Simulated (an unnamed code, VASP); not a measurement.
## Two plane-wave programs on MgO

File INCAR:

```
SYSTEM = MgO
ALGO     = Normal         ! electronic algorithm
EDIFF    = 1E-6           ! SCF threshold, eV
ENCUT    = 520            ! plane-wave cutoff, eV
ISIF     = 2              ! what is computed and relaxed
ISMEAR   = 0              ! smearing method
LASPH    = .TRUE.         ! aspherical terms in the spheres
LCHARG   = .FALSE.        ! write CHGCAR
LREAL    = .FALSE.        ! projectors in reciprocal space
LWAVE    = .FALSE.        ! write WAVECAR
NBANDS   = 36             ! bands
NELM     = 60             ! most SCF steps
PREC     = Accurate       ! precision mode
SIGMA    = 0.05           ! smearing width, eV
```

File KPOINTS:

```
k-points
0
G
  4 4 4
  0 0 0
```

POSCAR

```
MgO
1.0
    5.5230736673      0.0000000000      0.0000000000
    0.0000000000      5.5230736673      0.0000000000
    0.0000000000      0.0000000000      5.5230736673
Mg O
6 6
Direct
    0.2500000000     -0.0079484901      0.5000000000
    0.0000000000      0.5079484901      0.2500000000
    0.5000000000      0.7500000000      0.0000000000
    0.7500000000     -0.0079484901      0.5000000000
    0.0000000000      0.5079484901      0.7500000000
    0.5000000000      0.2500000000      0.0000000000
    0.2500000000      0.4915995730      0.0000000000
    0.5000000000      0.0084004270      0.2500000000
    0.0000000000      0.7500000000      0.5000000000
    0.7500000000      0.4915995730      0.0000000000
    0.5000000000      0.0084004270      0.7500000000
    0.0000000000      0.2500000000      0.5000000000
```

Input for the unnamed code:

```yaml
crystal:
  lattice:
    - [5.5230736673, 0.0, 0.0]
    - [0.0, 5.5230736673, 0.0]
    - [0.0, 0.0, 5.5230736673]
  atoms:
    - { symbol: Mg, position: [0.25, -0.0079484901, 0.5] }
    - { symbol: Mg, position: [0.0, 0.5079484901, 0.25] }
    - { symbol: Mg, position: [0.5, 0.75, 0.0] }
    - { symbol: Mg, position: [0.75, -0.0079484901, 0.5] }
    - { symbol: Mg, position: [0.0, 0.5079484901, 0.75] }
    - { symbol: Mg, position: [0.5, 0.25, 0.0] }
    - { symbol: O, position: [0.25, 0.491599573, 0.0] }
    - { symbol: O, position: [0.5, 0.008400427, 0.25] }
    - { symbol: O, position: [0.0, 0.75, 0.5] }
    - { symbol: O, position: [0.75, 0.491599573, 0.0] }
    - { symbol: O, position: [0.5, 0.008400427, 0.75] }
    - { symbol: O, position: [0.0, 0.25, 0.5] }
basis:
  ecutwfc: 520.0
kpoints:
  mp_grid: { grid: [4, 4, 4] }
hamiltonian:
  xc: lda
  pseudopotentials: { kind: paw, paw: { folder: soft_1 } }
scf:
  occupations: { method: gaussian, width: 0.05 }
output:
  forces: true
  stress: true
  eigenvalues: true
```

Change from the starting cell: mode 14 frozen in at -0.014 Å and mode 24 at -0.058 Å (largest displacements).

Alike in both runs: task single point; functional LDA; k mesh 4 × 4 × 4; occupations gaussian, width 0.05 eV; no spin polarisation.

|  | VASP | unnamed code |
| --- | --- | --- |
| version | VASP 6.6.1 | unnamed code |
| potentials or method | VASP PAW LDA potentials, release 64 (Mg, O), cutoff 520 eV | scalar-relativistic, plane waves, PAW |
| valence electrons in the cell | 48 | 96 |

```tsv
	VASP	unnamed code	unnamed code less VASP
gap on the k mesh at the Fermi level (eV)	2.80	2.81	+0.011
least direct gap on the mesh (eV)	2.81	2.82	+0.011
pressure (GPa)	-0.6	0.1	+0.71
traceless stress, the component that is largest in VASP (GPa)	-0.12	-0.12	-0.003
rms of the force components (eV/Å)	0.403	0.394	-0.0084
```

LDA's correlation is that of Perdew and Zunger in VASP and of Perdew and Wang (1992) in the unnamed code. Atom by atom the forces differ by 0.008 eV/Å (rms over components). VASP's potentials hold 48 valence electrons a cell and the unnamed code's 96, so a difference there can come from the potentials and not from the codes.

Cost of the runs:

|  | unnamed code | VASP |
| --- | --- | --- |
| wall time | 6.2 s | not given |
| run on | 4 threads | 1 core |
| processor | Arm Neoverse V1 | Intel Xeon 6975P-C |
| launch command | `dft run input.yaml --threads 4 --pin off --max-ram 8192MiB --backend cpu --events-out ev --progress --plain --runs-dir out` | `mpirun -np 1 vasp_std > vasp.out` |

Each run was timed once on a host shared with other jobs, which can slow it. A run may also have computed things that aren't shown. The unnamed code was a development build. These times show the scale of the cost.
